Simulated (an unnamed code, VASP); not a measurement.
## SiO2: VASP beside the unnamed code

```
CELL_PARAMETERS angstrom
7.16000 0.00000 0.00000
0.00000 7.16000 0.00000
0.00000 0.00000 7.23160
ATOMIC_POSITIONS crystal
Si 0.25122 0.25072 0.29169
Si 0.24878 0.74928 0.79169
Si 0.75122 0.24928 0.70831
Si 0.74878 0.75072 0.20831
Si 0.00000 0.04253 0.00097
Si 0.50000 0.95747 0.50097
Si 0.50000 0.45747 0.99903
Si 0.00000 0.54253 0.49903
O 0.07921 0.17426 0.16623
O 0.42079 0.82574 0.66623
O 0.57921 0.32574 0.83377
O 0.92079 0.67426 0.33377
O 0.67098 0.58559 0.07479
O 0.82902 0.41441 0.57479
O 0.17098 0.91441 0.92521
O 0.32902 0.08559 0.42521
O 0.07670 0.67493 0.66502
O 0.57670 0.82507 0.33498
O 0.92330 0.17493 0.83498
O 0.42330 0.32507 0.16502
O 0.67335 0.08177 0.57769
O 0.32665 0.58177 0.92231
O 0.82665 0.91823 0.07769
O 0.17335 0.41823 0.42231
```

Change from the starting cell: z stretched by +1 %, ions relaxed.

Alike in both runs: functional PBE; k mesh 4 × 4 × 4; occupations fermi-dirac, width 0.02 eV; no spin polarisation.

The unnamed code relaxed the structure, and its values are those at the end. VASP's run is a single point on that final structure, the one shown.

|  | VASP | unnamed code |
| --- | --- | --- |
| version | VASP 6.6.1 | unnamed code |
| potentials or method | VASP PAW PBE potentials, release 64 (Si, O) | plane-wave PAW, scalar-relativistic |
| plane-wave cutoff (eV) | 520 | 420 |
| valence electrons in the cell | 128 | 128 |

```csv
,VASP,unnamed code,unnamed code less VASP
gap on the k mesh at the Fermi level (eV),5.50,5.50,-0.001
pressure (GPa),-0.1,-0.2,-0.07
rms of the force components (eV/Å),0.008,0.005,-0.0034
```

With one functional, cell and mesh, what is left measures potentials, basis and numerics. The unnamed code's warnings: stress scf threshold loose.

Time and hardware:

|  | VASP | unnamed code |
| --- | --- | --- |
| wall time | not given | 135 s |
| run on | 1 core | 4 threads |
| processor | virtual AMD Turin | Intel Xeon 6975P-C (Granite Rapids) |
| launch command | `mpirun -np 1 vasp_std > vasp.out` | `dft run input.yaml --threads 4 --pin off --max-ram 8192MiB --backend cpu --events-out ev --progress --plain --runs-dir out` |

Each time is that of a single run on a shared host, so it is rough. The unnamed code's time covers its whole relaxation, of 16 steps. The unnamed code was a development build.
